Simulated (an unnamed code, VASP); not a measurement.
# Two plane-wave programs on CuO

Contents of INCAR:

```
ALGO = Normal
EDIFF = 1E-6
ENCUT = 600
GGA = PE
GGA_COMPAT = F
ISIF = 2
ISMEAR = -1
ISPIN = 2
LASPH = T
LCHARG = F
LMAXMIX = 4
LORBIT = 11
LREAL = F
LWAVE = F
MAGMOM = 0 0
NBANDS = 20
NELM = 200
PREC = Accurate
SIGMA = 0.0862
```

KPOINTS

```
k-points
0
Gamma
  7 7 7
```

POSCAR

```
CuO
1.0
    0.0000000000      2.2506257200      2.2506257200
    2.2506257200      0.0000000000      2.2506257200
    2.2506257200      2.2506257200      0.0000000000
Cu O
1 1
Direct
    0.0000000000      0.0000000000      0.0000000000
    0.2500000000      0.2500000000      0.2500000000
```

Input for the unnamed code:

```yaml
crystal:
  lattice:
    - [0.0, 2.25062572, 2.25062572]
    - [2.25062572, 0.0, 2.25062572]
    - [2.25062572, 2.25062572, 0.0]
  atoms:
    - { symbol: Cu, position: [0.0, 0.0, 0.0] }
    - { symbol: O, position: [0.25, 0.25, 0.25] }
kpoints:
  mp_grid: { grid: [7, 7, 7], shift: [0, 0, 0] }
magnetization:
  spin_polarized: true
scf:
  occupations: { method: fermi_dirac, width: 0.0862 }
hamiltonian:
  pseudopotentials: { kind: paw }
  xc: pbe
basis:
  ecutwfc: 420
output:
  forces: true
  stress: true
  eigenvalues: true
```

Alike in both runs: task single point; functional PBE; k mesh 7 × 7 × 7; occupations fermi-dirac, width 0.0862 eV; collinear spin.

|  | VASP | unnamed code |
| --- | --- | --- |
| version | VASP 6.6.1 | unnamed code |
| potentials or method | VASP PAW PBE potentials, release 64 (Cu, O), cutoff 600 eV | PAW plane waves |
| valence electrons in the cell | 17 | 25 |

The unnamed code gave:

```
gap on the k mesh at the Fermi level (eV) : none
pressure (GPa)                            : 2.2
```

Task: Estimate VASP's values.

Result: gap on the k mesh at the Fermi level (eV): none; pressure (GPa): 2.8.

A gap of «none» marks a metal or a gap that the smearing closes. With one functional, cell and mesh, what is left measures potentials, basis and numerics. VASP's potentials hold 17 valence electrons a cell and the unnamed code's 25, so a difference there can come from the potentials and not from the codes. The unnamed code's warnings: no starting moments, stability check not made.

Cost of the runs:

- unnamed code: 1.3 s of wall time on 1 thread of an Intel Xeon 6975P-C (Granite Rapids), started by `dft run input.yaml --threads 1 --pin off --max-ram 2560MiB --backend cpu --events-out ev --progress --plain --runs-dir out`.

Each time is that of a single run on a shared host, so it is rough. A run may also have computed things that aren't shown. The unnamed code was a development build.
